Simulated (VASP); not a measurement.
# ScAl3N4 (P4/mmm) in VASP: a series of runs

Runs on ScAl3N4. Level: PBE. Tasks: relaxation of cell and atoms.

Program: VASP 6.6.1. These are calculated values, not measurements. Logs are shortened: lines on timing, memory, paths and dates and some standing lists are left out, and cuts for length are marked.

## Step 1: The cell of the first run

The structure is tetragonal, space group P4/mmm (No. 123). Conventional cell: a = 2.686 Å, b = 2.686 Å, c = 13.204 Å, α = 90.00°, β = 90.00°, γ = 90.00°. Within 3.5 Å of Sc (site symmetry 4/mmm) lie 8 N at 2.62 Å and 4 Sc at 2.69 Å and 2 Al at 3.38 Å. Within 3.4 Å of Al (site symmetry 4mm) lie 8 N at 2.47 to 2.49 Å and 5 Al at 2.69 to 3.22 Å and 1 Sc at 3.38 Å. Al (site symmetry 4/mmm) has 8 N at 2.49 Å and 6 Al at 2.69 to 3.22 Å within 3.3 Å. Within 3.3 Å of N (site symmetry 4mm) lie 4 Al at 2.47 Å and 4 Sc at 2.62 Å and 5 N at 2.69 to 3.19 Å. Within 3.3 Å of N (site symmetry 4mm) lie 8 Al at 2.49 Å and 6 N at 2.69 to 3.22 Å.

The cell was generated, and may not be a known phase.

## Step 2: Relaxation of cell and atoms, PBE

Contents of INCAR:

```
  ALGO = Normal
  EDIFF = 1E-7
  EDIFFG = -0.08
  ENCUT = 600
  GGA = PE
  GGA_COMPAT = False
  IBRION = 2
  ISIF = 3
  ISMEAR = 0
  LASPH = True
  LCHARG = False
  LREAL = False
  LWAVE = False
  NELM = 120
  NELMIN = 4
  NSW = 36
  PREC = Accurate
  SIGMA = 0.15
```

Contents of KPOINTS:

```
k-points
0
Gamma
  4 4 1
```

Contents of POSCAR:

```
ScAl3N4
1.0
    2.6861618900      0.0000000000      0.0000000000
    0.0000000000      2.6861618900      0.0000000000
    0.0000000000      0.0000000000     13.2037215400
Sc Al N
1 3 4
Direct
    0.5000000000      0.5000000000      0.0000000000
    0.5000000000      0.5000000000      0.2561091800
    0.5000000000      0.5000000000      0.5000000000
    0.5000000000      0.5000000000      0.7438908200
    0.0000000000      0.0000000000      0.8634241200
    0.0000000000      0.0000000000      0.1365758800
    0.0000000000      0.0000000000      0.3780686600
    0.0000000000      0.0000000000      0.6219313400
```

Potentials or basis: VASP PAW PBE potentials, release 64 (Sc_sv, Al, N).

Command:

```
> cat potpaw_PBE.64/Sc_sv/POTCAR potpaw_PBE.64/Al/POTCAR potpaw_PBE.64/N/POTCAR > POTCAR
> mpirun -np 1 vasp_std > vasp.out
```

OUTCAR:

```text
EDIFF = 1E-7
   EDIFFG = -0.08
   ENCUT = 600
   GGA = PE
   IBRION = 2
   ISIF = 3
   ISMEAR = 0
   LASPH = True
   LREAL = False
   NELM = 120
   NELMIN = 4
   NSW = 36
   PREC = Accurate

 ion  position               nearest neighbor table
   1  0.500  0.500  0.000-   2 3.38   4 3.38
   2  0.500  0.500  0.256-   6 2.47   6 2.47   6 2.47   6 2.47   7 2.49   7 2.49   7 2.49   7 2.49
                             3 3.22   1 3.38
   3  0.500  0.500  0.500-   7 2.49   8 2.49   7 2.49   8 2.49   7 2.49   8 2.49   7 2.49   8 2.49
                             2 3.22   4 3.22
   4  0.500  0.500  0.744-   5 2.47   5 2.47   5 2.47   5 2.47   8 2.49   8 2.49   8 2.49   8 2.49
                             3 3.22   1 3.38
   5  0.000  0.000  0.863-   4 2.47   4 2.47   4 2.47   4 2.47
   6  0.000  0.000  0.137-   2 2.47   2 2.47   2 2.47   2 2.47
   7  0.000  0.000  0.378-   3 2.49   3 2.49   3 2.49   3 2.49   2 2.49   2 2.49   2 2.49   2 2.49

   8  0.000  0.000  0.622-   3 2.49   3 2.49   3 2.49   3 2.49   4 2.49   4 2.49   4 2.49   4 2.49

  LATTYP: Found a simple tetragonal cell.
 ALAT       =     2.6861618900
 C/A-ratio  =     4.9154600805

  Lattice vectors:

 A1 = (   2.6861618900,   0.0000000000,   0.0000000000)
 A2 = (   0.0000000000,   2.6861618900,   0.0000000000)
 A3 = (   0.0000000000,   0.0000000000,  13.2037215400)

Analysis of symmetry for initial positions (statically):
=====================================================================
 Subroutine PRICEL returns:
 Original cell was already a primitive cell.

 Routine SETGRP: Setting up the symmetry group for a
 simple tetragonal supercell.

 Subroutine GETGRP returns: Found 16 space group operations
 (whereof 16 operations were pure point group operations)
 out of a pool of 16 trial point group operations.

The static configuration has the point symmetry D_4h.

Analysis of symmetry for dynamics (positions and initial velocities):
=====================================================================
 Subroutine PRICEL returns:
 Original cell was already a primitive cell.

 Routine SETGRP: Setting up the symmetry group for a
 simple tetragonal supercell.

 Subroutine GETGRP returns: Found 16 space group operations
 (whereof 16 operations were pure point group operations)
 out of a pool of 16 trial point group operations.

The dynamic configuration has the point symmetry D_4h.

 Subroutine INISYM returns: Found 16 space group operations
 (whereof 16 operations are pure point group operations),
 and found     1 'primitive' translations

----------------------------------------------------------------------------------------

                                     Primitive cell

  volume of cell :      95.2710

[... 77 lines left out ...]
   LSORBIT =      F    spin-orbit coupling
   LASPH  =      T    aspherical Exc in radial PAW
   ENCUT  =  600.0 eV  44.10 Ry    6.64 a.u.   5.36  5.36 26.37*2*pi/ulx,y,z
   NELM   =    120;   NELMIN=  4; NELMDL= -5     # of ELM steps
   EDIFF  = 0.1E-06   stopping-criterion for ELM
   LREAL  =      F    real-space projection
   EDIFFG = -.8E-01   stopping-criterion for IOM
   NSW    =     36    number of steps for IOM
   IBRION =      2    ionic relax: 0-MD 1-quasi-New 2-CG
   NFREE  =      1    steps in history (QN), initial steepest desc. (CG)
   ISIF   =      3    stress and relaxation
   ISYM   =      2    0-nonsym 1-usesym 2-fastsym
   POTIM  = 0.5000    time-step for ionic-motion
   TEBEG  =    0.0;   TEEND  =   0.0 temperature during run
   PSTRESS=    0.0 pullay stress
   NELECT =      40.0000    total number of electrons
   NUPDOWN=      -1.0000    fix difference up-down
   EMIN   =  10.00;   EMAX   =-10.00  energy-range for DOS
   EFERMI =   0.00;   METHOD = LEGACY
   ISMEAR =     0;   SIGMA  =   0.15  broadening in eV -4-tet -1-fermi 0-gaus
   EFERMI_NEDOS =   21; number of points for ismear=-14 and -15
   IALGO  =     38    algorithm
   IMIX   =      4    mixing-type and parameters
     AMIX     =   0.40;   BMIX     =  1.00
     AMIX_MAG =   1.60;   BMIX_MAG =  1.00
  volume/ion in A,a.u.               =      11.91        80.37
  Fermi-wavevector in a.u.,A,eV,Ry     =   1.225861  2.316542 20.445956  1.502735
  Thomas-Fermi vector in A             =   2.360883
   LORBIT       =      0    0 simple, 1 ext, 2 COOP (PROOUT), +10 PAW based schemes
   GGA     = PE    functional components
   LHFCALC =     F    Hartree Fock is set to
   AEXX    =    0.0000 exact exchange contribution
   IVDW    =     0    specifies the selected vdW correction
   LEPSILON=     F    determine dielectric tensor
   LRPA    =     F    only Hartree local field effects (RPA)
 conjugate gradient relaxation of ions
 non-spin polarized calculation
 Gauss-broadening in eV      SIGMA  =   0.15
  energy-cutoff  :      600.00
  volume of cell :       95.27
 maximum number of plane-waves:      3203
 NGX is ok and might be reduce to    24
   NGX = 11   NGY = 11   NGZ = 53

--------------------------------------- Ionic step        1  -------------------------------------------

 number of electron      39.9999997 magnetization

 Free energy of the ion-electron system (eV)
  ---------------------------------------------------
  ext. energy  EPLUGINS =         0.00000000
  ---------------------------------------------------
  free energy    TOTEN  =       -45.71654204 eV

  energy without entropy =      -45.63442778  energy(sigma->0) =      -45.67548491

------------------------ aborting loop because EDIFF is reached ----------------------------------------

  FORCE on cell =-STRESS in cart. coord.  units (eV):
  Direction    XX          YY          ZZ          XY          YZ          ZX
  --------------------------------------------------------------------------------------
  -------------------------------------------------------------------------------------
  Total       -0.8998299     -0.8998299    -34.7519780      0.0000000      0.0000000     -0.0000000
  in kB      -15.1324864    -15.1324864   -584.4258102      0.0000000      0.0000000     -0.0000000
  external PRESSURE =    -204.8969277 kB  Pullay stress =       0.0000000 kB
[... 239 lines left out ...]
--------------------------------------- Ionic step        7  -------------------------------------------

 number of electron      39.9999996 magnetization

 Free energy of the ion-electron system (eV)
  ---------------------------------------------------
  ext. energy  EPLUGINS =         0.00000000
  ---------------------------------------------------
  free energy    TOTEN  =       -50.39243732 eV

  energy without entropy =      -50.34267615  energy(sigma->0) =      -50.36755674

 E-fermi :   9.5892     XC(G=0): -12.1464

 val. band max:        9.5400495369   @ k =   0.5000   0.2500   0.0000
 cond. band min:       9.7262032667   @ k =   0.2500   0.0000   0.0000
 fundamental gap:      0.1861537298
 Fermi energy:         9.5892070902

 k-point     1 :       0.0000    0.0000    0.0000
  band No.  band energies     occupation
      1     -39.8343      2.00000
      2     -18.6649      2.00000
      3     -17.8073      2.00000
      4     -17.8073      2.00000
      5      -8.0166      2.00000
      6      -7.0109      2.00000
[... 192 lines left out ...]
  FREE ENERGIE OF THE ION-ELECTRON SYSTEM (eV)
  ---------------------------------------------------
  free  energy   TOTEN  =       -50.3924373235 eV

  energy  without entropy=      -50.3426761469  energy(sigma->0) =      -50.36755674

 reached required accuracy - stopping structural energy minimisation
```

OSZICAR:

```text
N       E                     dE             d eps       ncg     rms          rms(c)
DAV:   1     0.413955293375E+03    0.41396E+03   -0.20253E+04   300   0.170E+03
DAV:   2     0.211840485023E+02   -0.39277E+03   -0.38634E+03   324   0.461E+02
DAV:   3    -0.481873359293E+02   -0.69371E+02   -0.67453E+02   470   0.154E+02
[... 92 lines left out ...]
DAV:   7    -0.503924443156E+02    0.84687E-04   -0.50820E-04   468   0.202E-01    0.356E-02
DAV:   8    -0.503924422825E+02    0.20331E-05   -0.72891E-05   423   0.659E-02    0.179E-02
DAV:   9    -0.503924398636E+02    0.24189E-05   -0.39091E-05   447   0.423E-02    0.117E-02
DAV:  10    -0.503924373770E+02    0.24866E-05   -0.90630E-06   471   0.232E-02    0.220E-03
DAV:  11    -0.503924373235E+02    0.53453E-07   -0.83097E-07   395   0.635E-03
   7 F= -.50392437E+02 E0= -.50367557E+02  d E =-.885574E-02
```

CONTCAR:

```text
ScAl3N4
   1.00000000000000
     2.6622458636840078   -0.0000000000000000   -0.0000000000000000
     0.0000000000000000    2.6622458636840078    0.0000000000000000
     0.0000000000000000    0.0000000000000000   10.5975884559820805
  Sc              Al              N
     1     3     4
Direct
     0.5000000000000000    0.5000000000000000    1.0000000000000000
     0.5000000000000000    0.5000000000000000    0.2533072165587367
     0.5000000000000000    0.5000000000000000    0.5000000000000000
     0.5000000000000000    0.5000000000000000    0.7466927834412633
     0.0000000000000000    1.0000000000000000    0.8635023270172603
     1.0000000000000000    0.0000000000000000    0.1364976729827398
     0.0000000000000000    1.0000000000000000    0.3789554474552501
     1.0000000000000000    0.0000000000000000    0.6210445525447498

  0.00000000E+00  0.00000000E+00  0.00000000E+00
  0.00000000E+00  0.00000000E+00  0.00000000E+00
  0.00000000E+00  0.00000000E+00  0.00000000E+00
  0.00000000E+00  0.00000000E+00  0.00000000E+00
  0.00000000E+00  0.00000000E+00  0.00000000E+00
  0.00000000E+00  0.00000000E+00  0.00000000E+00
  0.00000000E+00  0.00000000E+00  0.00000000E+00
  0.00000000E+00  0.00000000E+00  0.00000000E+00
```

Run time: 3.1 min. Hardware: 1 thread of Intel Xeon 8481C, shared host; peak memory 0.26 GiB.

Results:

| Item | Value |
| --- | --- |
| Free energy | -50.3924 eV |
| Relaxed volume | 9.39 Å³/atom |
| Relaxed cell | a = 2.662 Å, b = 2.662 Å, c = 10.598 Å, α = 90.00°, β = 90.00°, γ = 90.00° |
| Space group after relaxing (to 0.1 Å) | P4/mmm (No. 123) |
| Energy gained by relaxing | 584.5 meV/atom |
| Ionic steps | 7 |
| Pressure after relaxing | -0.8 GPa |
| Largest force after relaxing | 0.076 eV/Å |
| Band gap on the k mesh | zero (bands 20 and 21 overlap by 0.49 eV) |

Forces on the atoms (eV/Å):
```
Sc   0.000  0.000  0.000
Al   0.000  0.000 -0.076
Al   0.000  0.000  0.000
Al   0.000  0.000  0.076
N    0.000  0.000 -0.019
N    0.000  0.000  0.019
N    0.000  0.000 -0.034
N    0.000  0.000  0.034
```

Stress tensor (GPa, compression positive):
```
-0.85  0.00  0.00
 0.00 -0.85  0.00
 0.00  0.00 -0.65
```

The path:
```csv
step,energy change (eV),largest force (eV/Å),pressure (GPa),volume (Å³)
1,0.0000,0.5772,-20.49,95.27
2,-4.6283,0.4975,0.98,74.49
3,-4.6482,0.4414,-1.64,75.48
4,-4.6460,0.4605,-0.63,75.08
5,-4.6669,0.1001,2.11,74.03
6,-4.6670,0.1137,1.91,74.10
7,-4.6759,0.0760,-0.78,75.11
```

Final structure:
```
Sc Al N
1.0
     2.66225    0.00000    0.00000
     0.00000    2.66225    0.00000
     0.00000    0.00000   10.59759
Sc Al N
1 3 4
Direct
  0.50000 0.50000 0.00000
  0.50000 0.50000 0.25331
  0.50000 0.50000 0.50000
  0.50000 0.50000 0.74669
  0.00000 0.00000 0.86350
  0.00000 0.00000 0.13650
  0.00000 0.00000 0.37896
  0.00000 0.00000 0.62104
```

Levels at points of the mesh, in eV from the Fermi level:
```
           k point  band 16  band 17  band 18  band 19  band 20  band 21  band 22  band 23  band 24  band 25
(0.00, 0.00, 0.00)    -1.02    -0.77    -0.63    -0.63    -0.54    -0.54     0.63     1.53     2.86     4.50
(0.50, 0.00, 0.00)    -0.90    -0.70    -0.69    -0.26    -0.08     0.52     0.65     3.38     3.90     4.28
(0.50, 0.50, 0.00)    -4.88    -4.88    -2.65    -2.38    -1.41    -0.06     0.29     0.63     2.75     2.82
```

Caveat: the k points lie up to 0.59 Å⁻¹ apart in the final cell; the volume moved by over 15 % at a fixed basis, so the end points are rough; semilocal functionals underestimate gaps, and a narrow one can read as zero; the relaxation stopped at a loose force limit of 0.08 eV/Å, so its end isn't a converged minimum.

## Step 3: Relaxation of cell and atoms, PBE

This run uses another cell than the first one, of 11.21 Å³/atom.

Contents of INCAR:

```
PREC = Accurate
ENCUT = 600
EDIFF = 1E-7
ISMEAR = 0
SIGMA = 0.15
LREAL = False
LASPH = True
NELM = 120
ALGO = Normal
ISIF = 3
LWAVE = False
LCHARG = False
GGA = PE
IBRION = 2
NSW = 36
EDIFFG = -0.08
GGA_COMPAT = False
NELMIN = 4
```

Contents of KPOINTS:

```
regular mesh
0
Gamma
  3 3 2
```

Contents of POSCAR:

```
ScAl3N4
1.0
    3.6474197100      0.0000000000      0.0000000000
    0.0000000000      3.6474197100      0.0000000000
    0.0000000000      0.0000000000      6.7431557000
Sc Al N
1 3 4
Direct
    0.0000000000      0.0000000000      0.5000000000
    0.0000000000      0.0000000000      0.0000000000
    0.5000000000      0.5000000000      0.6525905100
    0.5000000000      0.5000000000      0.3474094900
    0.0000000000      0.5000000000      0.8249248900
    0.5000000000      0.0000000000      0.8249248900
    0.0000000000      0.5000000000      0.1750751100
    0.5000000000      0.0000000000      0.1750751100
```

Potentials or basis: VASP PAW PBE potentials, release 64 (Sc_sv, Al, N).

Command:

```
> cat potpaw_PBE.64/Sc_sv/POTCAR potpaw_PBE.64/Al/POTCAR potpaw_PBE.64/N/POTCAR > POTCAR
> mpirun -np 1 vasp_std > vasp.out
```

It took 4.4 min on 1 thread of Intel Xeon 8481C, shared host; peak memory 0.23 GiB.

It converged, with:

| Property | Result |
| --- | --- |
| Free energy | -55.3073 eV |
| Relaxed volume | 10.34 Å³/atom |
| Relaxed cell | a = 3.749 Å, b = 3.749 Å, c = 5.889 Å, α = 90.00°, β = 90.00°, γ = 90.00° |
| Space group after relaxing (to 0.1 Å) | P4/mmm (No. 123) |
| Energy gained by relaxing | 963.6 meV/atom |
| Ionic steps | 15 |
| Pressure after relaxing | 0.1 GPa |
| Largest force after relaxing | 0.039 eV/Å |
| Band gap on the k mesh | 0.19 eV (least direct gap 0.54 eV) |

Forces in eV/Å, atoms in the order of the input:
```
Sc   0.000  0.000  0.000
Al   0.000  0.000  0.000
Al   0.000  0.000 -0.039
Al   0.000  0.000  0.039
N    0.000  0.000  0.023
N    0.000  0.000  0.023
N    0.000  0.000 -0.023
N    0.000  0.000 -0.023
```

Stress tensor (GPa, compression positive):
```
0.05 0.00 0.00
0.00 0.05 0.00
0.00 0.00 0.28
```

Step by step:
```
step  energy change (eV)  largest force (eV/Å)  pressure (GPa)  volume (Å³)
   1              0.0000               10.6537           -1.23        89.71
   2             -5.8376                1.1171           -0.17        88.55
   3             -5.9417                0.7619            1.87        88.41
   4             -5.8690                0.5817            6.04        88.13
   5             -5.9593                0.5750            3.16        88.33
   6             -6.8571                0.8455           -8.65        90.69
   7             -6.9124                0.9911          -11.26        91.18
   8             -7.4024                1.0920            1.53        81.73
   9             -7.4152                1.1307           -0.20        82.72
  10             -7.6307                0.3784            5.92        80.76
  11             -7.6325                0.3953            5.36        80.92
  12             -7.6905                0.1139           -3.18        84.36
  13             -7.7029                0.1914           -0.80        83.31
  14             -7.7078                0.0900           -0.19        82.93
  15             -7.7084                0.0387            0.13        82.75
```

Final structure:
```yaml
crystal:
  lattice:
    - [3.74853, 0.00000, 0.00000]
    - [0.00000, 3.74853, 0.00000]
    - [0.00000, 0.00000, 5.88903]
  atoms:
    - { symbol: Sc, position: [0.00000, 0.00000, 0.50000] }
    - { symbol: Al, position: [0.00000, 0.00000, 0.00000] }
    - { symbol: Al, position: [0.50000, 0.50000, 0.75541] }
    - { symbol: Al, position: [0.50000, 0.50000, 0.24459] }
    - { symbol: N, position: [0.00000, 0.50000, 0.76478] }
    - { symbol: N, position: [0.50000, 0.00000, 0.76478] }
    - { symbol: N, position: [0.00000, 0.50000, 0.23522] }
    - { symbol: N, position: [0.50000, 0.00000, 0.23522] }
```

Levels at points of the mesh, in eV from the valence-band top:
```
           k point  band 17  band 18  band 19  band 20  band 21  band 22  band 23  band 24
(0.00, 0.00, 0.00)    -0.81    -0.77    -0.77    -0.67     0.43     1.52     2.35     3.39
(0.00, 0.00, 0.50)    -1.07    -1.07    -0.37    -0.37     1.40     1.52     2.38     3.15
```

Caveat: the k points lie up to 0.56 Å⁻¹ apart in the final cell; semilocal functionals underestimate gaps, and a narrow one can read as zero; the relaxation stopped at a loose force limit of 0.08 eV/Å, so its end isn't a converged minimum.

The gap in the log of VASP goes by the Fermi energy; the results here count the filled bands.